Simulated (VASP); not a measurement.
Runs of VASP 6.6.1 on C. The structure is that of space group P6_3/mmc (No. 194), or close to it. The cells are those of the table. 

```tsv
task	cell	k mesh	gap on the mesh (eV)	pressure (GPa)
single point	a = 1.718, b = 1.718, c = 12.263 Å, angles 90.0, 90.0, 120.0°, 4 atoms	24 × 24 × 3	none	-8.1
single point	a = 1.649, b = 1.649, c = 11.772 Å, angles 90.0, 90.0, 120.0°, 4 atoms	24 × 24 × 3	none	(a)
single point	a = 1.761, b = 1.761, c = 12.570 Å, angles 90.0, 90.0, 120.0°, 4 atoms	24 × 24 × 3	none	-15.7
single point	a = 1.625, b = 1.625, c = 11.599 Å, angles 90.0, 90.0, 120.0°, 4 atoms	24 × 24 × 3	none	32.8
relaxation of cell and atoms	relaxed from a = 2.107, b = 2.107, c = 6.882 Å, angles 90.0, 90.0, 120.0°, 4 atoms	17 × 17 × 5	none	0.0
single point	a = 1.695, b = 1.695, c = 12.104 Å, angles 90.0, 90.0, 120.0°, 4 atoms	17 × 17 × 5	none	0.0
```

Alike in all rows: level LDA; potentials or basis VASP PAW LDA potentials, release 64 (C); no spin polarisation; cutoff (eV) 600; smearing fermi-dirac 0.1 eV.

Problem. Estimate the missing entries.

Solution. (a) 18.7.

Caveats: the stress differs along the axes, from -12 to -1 GPa (at least some runs); the stress differs along the axes, from 1 to 27 GPa (at least some runs); the stress differs along the axes, from -23 to -2 GPa (at least some runs); the stress differs along the axes, from 3 to 48 GPa (at least some runs); a cell axis changed by over 15 % at a fixed basis, so the end point is rough (at least some runs).

A gap of «none» marks levels without a gap at the run's occupations.

Wall times with 4 atoms in the input: LDA single point (5 runs), 42 to 64 s each; LDA cell relaxation, 8.5 min. They ran on one MPI rank of various AMD EPYC and Intel Xeon processors. Launch command: `mpirun -np 1 vasp_std > vasp.out`. This isn't a like-for-like benchmark. The hosts were shared, so the times are rough.
